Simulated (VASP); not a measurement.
Write the native input for VASP 6.6.1 that does the following.

```
Task                               : single point
Functional                         : HSE06
Potentials or basis                : VASP PAW PBE potentials, release 64 (W_sv, Se)
Cutoff                             : 520 eV
k mesh                             : 6 × 6 × 1
Occupations                        : gaussian, width 0.01 eV
Spin                               : no spin polarisation
Dipole correction                  : yes
Grid for exact exchange (PRECFOCK) : Normal
Further INCAR settings             : ALGO = Normal; EDIFF = 1e-06; NBANDS = 20
Share of exact exchange            : 0.25
Screening parameter                : 0.2079 1/Å
```

System: WSe2, a slab with vacuum.

```xyz
3
Lattice="3.1818 0.0000 0.0000 -1.5909 2.8704 0.0000 0.0000 0.0000 31.2378" Properties=species:S:1:pos:R:3 pbc="T T T"
W     0.0000    1.9229    9.0000
Se    1.5909    0.9521   10.6848
Se    1.5909    0.9521    7.3152
```

This cell differs from its parent crystal: uniaxial x strain -4.0%.

The input as run:

POSCAR

```
WSe2
1.0
    3.1818453744      0.0000000000      0.0000000000
   -1.5909226872      2.8703738804      0.0000000000
    0.0000000000      0.0000000000     31.2377754424
W Se
1 2
Direct
    0.3349628979      0.6699257959      0.2881127056
    0.6658518844      0.3317037687      0.3420466640
    0.6658518844      0.3317037687      0.2341787472
```

INCAR.step1

```
PREC = Accurate
ENCUT = 520
EDIFF = 1E-5
ISMEAR = 0
SIGMA = 0.01
LREAL = F
LASPH = T
NELM = 80
ALGO = Normal
ISIF = 2
LWAVE = T
LDIPOL = T
IDIPOL = 3
DIPOL = 0.5 0.5 0.288
NBANDS = 20
GGA = PE
```

INCAR.step2

```
PREC = Accurate
ENCUT = 520
EDIFF = 1E-6
ISMEAR = 0
SIGMA = 0.01
LREAL = F
LASPH = T
NELM = 80
ALGO = Normal
ISIF = 2
LWAVE = F
LCHARG = T
LDIPOL = T
IDIPOL = 3
DIPOL = 0.5 0.5 0.288
GGA = PE
LHFCALC = T
HFSCREEN = 0.2079
PRECFOCK = Normal
LELF = T
LVHAR = T
LVACPOTAV = T
NBANDS = 20
ISTART = 1
```

KPOINTS

```
Automatic mesh
0
Gamma
  6 6 1
```

Potentials or basis: VASP PAW PBE potentials, release 64 (W_sv, Se).

Launch:

```console
$ cat potpaw_PBE.64/W_sv/POTCAR potpaw_PBE.64/Se/POTCAR > POTCAR
$ cp INCAR.step1 INCAR
$ mpirun -np 1 vasp_std > vasp.out
$ cp INCAR.step2 INCAR
$ mpirun -np 1 vasp_std > vasp.out
```

It gave:

```
Largest force                          : 0.222 eV/Å
Band gap on the k mesh                 : 2.13 eV (least direct gap 2.28 eV)
Ionisation potential of the upper face : 5.42 eV
```

Caveat: the cell differs from its parent crystal (uniaxial x strain -4.0%); the PAW data sets were made with another functional, which shifts forces and pressure a little; spin-orbit coupling is left out, which moves the levels of the heavy elements.

It took 56 min on 1 thread of Oxide Virtual Turin-like Processor, with other jobs on the host, peak memory 0.56 GiB.
